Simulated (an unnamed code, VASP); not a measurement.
# BaBCl3 in VASP and in the unnamed code

INCAR

```
ALGO = Normal
EDIFF = 1E-7
EDIFFG = -0.04
ENCUT = 910
GGA = PE
GGA_COMPAT = F
IBRION = 2
ISIF = 3
ISMEAR = 0
LASPH = T
LCHARG = F
LREAL = F
LWAVE = F
NELM = 120
NELMIN = 4
NSW = 90
PREC = Accurate
SIGMA = 0.1
```

KPOINTS

```
k-points
0
Gamma
  4 4 4
```

POSCAR

```
BaBCl3
1.0
    4.4096762900      0.0000000000      0.0000000000
    0.0000000000      4.4096762900      0.0000000000
    0.0000000000      0.0000000000      4.6178898900
Ba B Cl
1 1 3
Direct
    0.0000000000      0.0000000000      0.0000000000
    0.0000000000      0.0000000000      0.5000000000
    0.0000000000      0.5000000000      0.1912014900
    0.5000000000      0.0000000000      0.8087985100
    0.5000000000      0.5000000000      0.5000000000
```

Input for the unnamed code:

```yaml
crystal:
  lattice:
    - [4.40967629, 0.0, 0.0]
    - [0.0, 4.40967629, 0.0]
    - [0.0, 0.0, 4.61788989]
  atoms:
    - { symbol: Ba, position: [0.0, 0.0, 0.0] }
    - { symbol: B, position: [0.0, 0.0, 0.5] }
    - { symbol: Cl, position: [0.0, 0.5, 0.19120149] }
    - { symbol: Cl, position: [0.5, 0.0, 0.80879851] }
    - { symbol: Cl, position: [0.5, 0.5, 0.5] }
basis:
  ecutwfc: 420
kpoints:
  mp_grid: { grid: [4, 4, 4] }
hamiltonian:
  xc: pbe
scf:
  occupations: { method: gaussian, width: 0.1 }
  lower_state_search: "off"
output:
  forces: true
  stress: true
  eigenvalues: true
relax:
  adjacent_minimum: "off"
  f_tol: 0.04
  max_steps: 70
  cell: { stress_tol: 0.4 }
```

Alike in both runs: task relaxation of cell and atoms; functional PBE; k mesh 4 × 4 × 4; occupations gaussian, width 0.1 eV; no spin polarisation.

```csv
,VASP,unnamed code
version,VASP 6.6.1,unnamed code
potentials or method,"VASP PAW PBE potentials, release 64 (Ba_sv, B_h, Cl)","scalar-relativistic, plane waves, PAW"
plane-wave cutoff (eV),910,420
valence electrons in the cell,34,34
```

```csv
,VASP,unnamed code,unnamed code less VASP
"gap on the k mesh at the Fermi level, each at its own relaxed structure (eV)",1.92,1.83,-0.092
relaxed volume (Å³/atom),34.33,38.21,+3.882
relaxed length of the cell vector where the two differ most in proportion (Å),9.518,11.061,+1.5433
```

One of these differences is far larger than is usual between the two programs; its cause wasn't traced.

Neither program's run includes spin-orbit coupling. Noted on VASP's run: the volume moved by over 15 %.

Time and hardware:

|  | VASP | unnamed code |
| --- | --- | --- |
| wall time | not given | 101 s |
| run on | 1 core | 1 thread |
| processor | Intel Xeon Platinum 8488C (Sapphire Rapids) | Intel Xeon 6975P-C (Granite Rapids) |
| launch command | `mpirun -np 1 vasp_std > vasp.out` | `dft run input.yaml --threads 1 --pin off --max-ram 2560MiB --backend cpu --events-out ev --progress --plain --runs-dir out` |

Each time is that of a single run on a host shared with other jobs, which can slow it. The unnamed code's time covers its whole relaxation, of 33 steps. The unnamed code was a development build. These times show the scale of the cost.
